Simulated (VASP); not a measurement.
# HfO2 in VASP: single point with PBE+D3(BJ)

Aim: the single point of HfO2 with PBE+D3(BJ).

All numbers are computed with VASP 6.6.1; they aren't measurements. Logs are shortened: lines on timing, memory, paths and dates and some standing lists are left out, and cuts for length are marked.

## (1) The cell of the first run

The cell holds a slab with vacuum, 3 atoms: a = 3.108 Å, b = 3.108 Å, c = 20.895 Å, α = 90.00°, β = 90.00°, γ = 120.00°.

## (2) Single point, PBE+D3(BJ)

File INCAR:

```
PREC = Accurate
ENCUT = 520
EDIFF = 1E-6
ISMEAR = 0
SIGMA = 0.05
LREAL = False
LASPH = True
NELM = 120
ALGO = Normal
ISIF = 2
LWAVE = False
LCHARG = False
LDIPOL = True
IDIPOL = 3
DIPOL = 0.5 0.5 0.500
GGA = PE
IVDW = 12
NBANDS = 18
GGA_COMPAT = False
NELMDL = -8
```

File KPOINTS:

```
regular mesh
0
Gamma
  12 12 1
```

File POSCAR:

```
HfO2
1.0
    3.1079211287      0.0000000000      0.0000000000
   -1.5539605644      2.6915386504      0.0000000000
    0.0000000000      0.0000000000     20.8949788703
Hf O
1 2
Direct
    0.0000000000      0.0000000000      0.5000000935
    0.3333333333      0.6666666667      0.5557878508
    0.3333333333      0.6666666667      0.4442120557
```

Potentials or basis: VASP PAW PBE potentials, release 64 (Hf_pv, O).

Started as:

```sh
$ cat potpaw_PBE.64/Hf_pv/POTCAR potpaw_PBE.64/O/POTCAR > POTCAR
$ mpirun -np 1 vasp_std > vasp.out
```

OUTCAR:

```text
PREC = Accurate
   ENCUT = 520
   EDIFF = 1E-6
   ISMEAR = 0
   LREAL = False
   LASPH = True
   NELM = 120
   ISIF = 2
   GGA = PE
   IVDW = 12
   NELMDL = -8
 IVDW          = 12

 ion  position               nearest neighbor table
   1  0.000  0.000  0.500-   2 2.14   2 2.14   2 2.14   3 2.14   3 2.14   3 2.14
   2  0.333  0.667  0.556-   1 2.14   1 2.14   1 2.14
   3  0.333  0.667  0.444-   1 2.14   1 2.14   1 2.14

  LATTYP: Found a hexagonal cell.
 ALAT       =     3.1079211287
 C/A-ratio  =     6.7231367866

  Lattice vectors:

 A1 = (   3.1079211287,   0.0000000000,   0.0000000000)
 A2 = (  -1.5539605644,   2.6915386504,   0.0000000000)
 A3 = (   0.0000000000,   0.0000000000,  20.8949788703)

Analysis of symmetry for initial positions (statically):
=====================================================================
 Subroutine PRICEL returns:
 Original cell was already a primitive cell.

 Routine SETGRP: Setting up the symmetry group for a
 hexagonal supercell.

 Subroutine GETGRP returns: Found 12 space group operations
 (whereof 12 operations were pure point group operations)
 out of a pool of 24 trial point group operations.

The static configuration has the point symmetry D_3h.

Analysis of symmetry for dynamics (positions and initial velocities):
=====================================================================
 Subroutine PRICEL returns:
 Original cell was already a primitive cell.

 Routine SETGRP: Setting up the symmetry group for a
 hexagonal supercell.

 Subroutine GETGRP returns: Found 12 space group operations
 (whereof 12 operations were pure point group operations)
 out of a pool of 24 trial point group operations.

The dynamic configuration has the point symmetry D_3h.

 Subroutine INISYM returns: Found 12 space group operations
 (whereof 12 operations are pure point group operations),
 and found     1 'primitive' translations

----------------------------------------------------------------------------------------

                                     Primitive cell

  volume of cell :     174.7884

  direct lattice vectors                    reciprocal lattice vectors
     3.107921129  0.000000000  0.000000000     0.321758487  0.185767349  0.000000000
    -1.553960564  2.691538650  0.000000000     0.000000000  0.371534698  0.000000000
     0.000000000  0.000000000 20.894978870     0.000000000  0.000000000  0.047858388

  length of vectors
     3.107921129  3.107921129 20.894978870     0.371534698  0.371534698  0.047858388

  position of ions in fractional coordinates (direct lattice)
     0.000000000  0.000000000  0.500000093
     0.333333333  0.666666667  0.555787851
     0.333333333  0.666666667  0.444212056

  ion indices of the primitive-cell ions
   primitive index   ion index
                 1           1
                 2           2
                 3           3

----------------------------------------------------------------------------------------

 KPOINTS: regular mesh

Automatic generation of k-mesh.
 Grid dimensions read from file:
 generate k-points for:   12   12    1

 Generating k-lattice:

  Cartesian coordinates                     Fractional coordinates (reciprocal lattice)
     0.026813207  0.015480612  0.000000000     0.083333333  0.000000000  0.000000000
     0.000000000  0.030961225  0.000000000     0.000000000  0.083333333  0.000000000
     0.000000000  0.000000000  0.047858388     0.000000000  0.000000000  1.000000000

  Length of vectors
     0.030961225  0.030961225  0.047858388

  Shift w.r.t. Gamma in fractional coordinates (k-lattice)
     0.000000000  0.000000000  0.000000000

 Subroutine IBZKPT returns following result:
 ===========================================

 Found     19 irreducible k-points:

 Following reciprocal coordinates:
            Coordinates               Weight
  0.000000  0.000000  0.000000      1.000000
  0.083333  0.000000  0.000000      6.000000
  0.166667  0.000000  0.000000      6.000000
  0.250000  0.000000  0.000000      6.000000
  0.333333 -0.000000  0.000000      6.000000
  0.416667  0.000000  0.000000      6.000000
[... 11 lines left out ...]
  0.333333  0.250000  0.000000     12.000000
  0.333333  0.333333  0.000000      2.000000
   k-points           NKPTS =     19   k-points in BZ     NKDIM =     19   number of bands    NBANDS=     18
   number of dos      NEDOS =    301   number of ions     NIONS =      3
   total plane-waves  NPLWV =  92160
   dimension x,y,z NGX =    24 NGY =   24 NGZ =  160
   dimension x,y,z NGXF=    48 NGYF=   48 NGZF=  320
   ions per type =               1   2
   NGX,Y,Z   is equivalent  to a cutoff of  12.84, 12.84, 12.73 a.u.
   NGXF,Y,Z  is equivalent  to a cutoff of  25.68, 25.68, 25.46 a.u.
 SYSTEM =  unknown system
   PREC   = accura    normal or accurate (medium, high low for compatibility)
   ISTART =      0    job   : 0-new  1-cont  2-samecut
   ICHARG =      2    charge: 1-file 2-atom 10-const
   ISPIN  =      1    spin polarized calculation?
   LNONCOLLINEAR =      F non collinear calculations
   LSORBIT =      F    spin-orbit coupling
   LASPH  =      T    aspherical Exc in radial PAW
   ENCUT  =  520.0 eV  38.22 Ry    6.18 a.u.   5.78  5.78 38.85*2*pi/ulx,y,z
   NELM   =    120;   NELMIN=  2; NELMDL= -8     # of ELM steps
   EDIFF  = 0.1E-05   stopping-criterion for ELM
   LREAL  =      F    real-space projection
   EDIFFG = 0.1E-04   stopping-criterion for IOM
   NSW    =      0    number of steps for IOM
   IBRION =     -1    ionic relax: 0-MD 1-quasi-New 2-CG
   NFREE  =      0    steps in history (QN), initial steepest desc. (CG)
   ISIF   =      2    stress and relaxation
   ISYM   =      2    0-nonsym 1-usesym 2-fastsym
   POTIM  = 0.5000    time-step for ionic-motion
   TEBEG  =    0.0;   TEEND  =   0.0 temperature during run
   PSTRESS=    0.0 pullay stress
   NELECT =      22.0000    total number of electrons
   NUPDOWN=      -1.0000    fix difference up-down
   EMIN   =  10.00;   EMAX   =-10.00  energy-range for DOS
   EFERMI =   0.00;   METHOD = LEGACY
   ISMEAR =     0;   SIGMA  =   0.05  broadening in eV -4-tet -1-fermi 0-gaus
   EFERMI_NEDOS =   21; number of points for ismear=-14 and -15
   IALGO  =     38    algorithm
   IMIX   =      4    mixing-type and parameters
     AMIX     =   0.40;   BMIX     =  1.00
     AMIX_MAG =   1.60;   BMIX_MAG =  1.00
  volume/ion in A,a.u.               =      58.26       393.18
  Fermi-wavevector in a.u.,A,eV,Ry     =   0.820436  1.550400  9.158296  0.673116
  Thomas-Fermi vector in A             =   1.931418
   LORBIT       =      0    0 simple, 1 ext, 2 COOP (PROOUT), +10 PAW based schemes
   GGA     = PE    functional components
   LHFCALC =     F    Hartree Fock is set to
   AEXX    =    0.0000 exact exchange contribution
   IVDW    =    12    specifies the selected vdW correction
   LEPSILON=     F    determine dielectric tensor
   LRPA    =     F    only Hartree local field effects (RPA)
 non-spin polarized calculation
 Gauss-broadening in eV      SIGMA  =   0.05
  energy-cutoff  :      520.00
  volume of cell :      174.79
 maximum number of plane-waves:      4738
 NGX is ok and might be reduce to    24
   NGX = 11   NGY = 11   NGZ = 77

 number of electron      21.9999993 magnetization

 dipolmoment           0.000000      0.000000     -0.000004 electrons x Angstroem

 Free energy of the ion-electron system (eV)
  ---------------------------------------------------
  ext. energy  EPLUGINS =         0.00000000
  ---------------------------------------------------
  free energy    TOTEN  =       -28.14188986 eV

  energy without entropy =      -28.14188986  energy(sigma->0) =      -28.14188986

 E-fermi :  -5.6353     XC(G=0):  -2.8601

 val. band max:       -5.9102671243   @ k =   0.1667   0.1667   0.0000
 cond. band min:      -3.8868943981   @ k =   0.2500   0.2500   0.0000
 fundamental gap:      2.0233727262
 Fermi energy:        -5.6353077364

 k-point     1 :       0.0000    0.0000    0.0000
  band No.  band energies     occupation
      1     -35.8068      2.00000
      2     -35.4311      2.00000
      3     -35.4311      2.00000
      4     -23.6829      2.00000
      5     -21.6516      2.00000
      6     -10.3192      2.00000
[... 10 lines left out ...]
     17       0.8814      0.00000
     18       1.7497      0.00000

 k-point     2 :       0.0833    0.0000    0.0000
  band No.  band energies     occupation
      1     -35.7908      2.00000
      2     -35.5038      2.00000
      3     -35.4447      2.00000
      4     -23.5921      2.00000
      5     -21.6886      2.00000
      6     -10.2056      2.00000
[... 10 lines left out ...]
     17       1.0433      0.00000
     18       2.0148      0.00000

 k-point     3 :       0.1667    0.0000    0.0000
  band No.  band energies     occupation
      1     -35.7469      2.00000
      2     -35.6964      2.00000
      3     -35.4815      2.00000
      4     -23.3530      2.00000
      5     -21.7897      2.00000
      6      -9.9749      2.00000
[... 10 lines left out ...]
     17       1.4733      0.00000
     18       2.5115      0.00000

 k-point     4 :       0.2500    0.0000    0.0000
  band No.  band energies     occupation
      1     -35.9472      2.00000
      2     -35.6861      2.00000
      3     -35.5313      2.00000
      4     -23.0471      2.00000
      5     -21.9278      2.00000
      6     -10.1705      2.00000
[... 270 lines left out ...]
      4     -22.4632      2.00000
      5     -22.1912      2.00000
      6      -9.8253      2.00000
[... 10 lines left out ...]
     17       5.2843      0.00000
     18       5.4202      0.00000

 k-point    18 :       0.3333    0.2500    0.0000
  band No.  band energies     occupation
      1     -36.2678      2.00000
      2     -35.9018      2.00000
      3     -35.5386      2.00000
      4     -22.3586      2.00000
      5     -22.2367      2.00000
      6     -10.0807      2.00000
[... 10 lines left out ...]
     17       6.3768      0.00000
     18       6.6928      0.00000

 k-point    19 :       0.3333    0.3333    0.0000
  band No.  band energies     occupation
      1     -36.2264      2.00000
      2     -35.9846      2.00000
      3     -35.5301      2.00000
      4     -22.3156      2.00000
      5     -22.2514      2.00000
      6     -10.2188      2.00000
[... 10 lines left out ...]
     17       7.0326      0.00000
     18       7.1943      0.00000

------------------------ aborting loop because EDIFF is reached ----------------------------------------

 vacuum level on the upper side and lower side of the slab       (xc-potential included)        -0.225        -0.225

 Edisp (eV)   -0.34445

 E8    (eV) :    -0.1566

  FORCE on cell =-STRESS in cart. coord.  units (eV):
  Direction    XX          YY          ZZ          XY          YZ          ZX
  --------------------------------------------------------------------------------------
  -------------------------------------------------------------------------------------
  Total      -0.46030    -0.46030    -0.38844     0.00000    -0.00000     0.00000
  in kB      -4.21928    -4.21928    -3.56055     0.00000    -0.00000     0.00000
  external pressure =       -4.00 kB  Pullay stress =        0.00 kB

 VOLUME and BASIS-vectors are now :
 -----------------------------------------------------------------------------
  energy-cutoff  :      520.00
  volume of cell :      174.79
      direct lattice vectors                 reciprocal lattice vectors
     3.107921129  0.000000000  0.000000000     0.321758487  0.185767349  0.000000000
    -1.553960564  2.691538650  0.000000000     0.000000000  0.371534698  0.000000000
     0.000000000  0.000000000 20.894978870     0.000000000  0.000000000  0.047858388

 POSITION                                       TOTAL-FORCE (eV/Angst)
 -----------------------------------------------------------------------------------
      0.00000      0.00000     10.44749        -0.000000     -0.000000      0.000000
     -0.00000      1.79436     11.61318         0.000000     -0.000000     -0.144524
     -0.00000      1.79436      9.28180        -0.000000      0.000000      0.144524
 -----------------------------------------------------------------------------------
    total drift:                                0.000000     -0.000000      0.001061

  FREE ENERGIE OF THE ION-ELECTRON SYSTEM (eV)
  ---------------------------------------------------
  free  energy   TOTEN  =       -28.4863440399 eV

  energy  without entropy=      -28.4863440399  energy(sigma->0) =      -28.48634404

 vacuum level on the upper side and lower side of the slab         2.138         2.138
```

Run time: 89 s. Hardware: 1 thread of Intel Xeon 8481C, shared host; peak memory 0.31 GiB.

What came out:

```
Free energy                : -28.4863 eV
Largest force              : 0.145 eV/Å
Band gap on the k mesh     : 2.02 eV (least direct gap 2.13 eV)
Dispersion energy per atom : -0.115 eV
```

Forces in eV/Å, atoms in the order of the input:
```
Hf   0.000  0.000  0.000
O    0.000  0.000 -0.145
O    0.000  0.000  0.145
```

Caveat: spin-orbit coupling is left out, which moves the levels of the heavy elements.
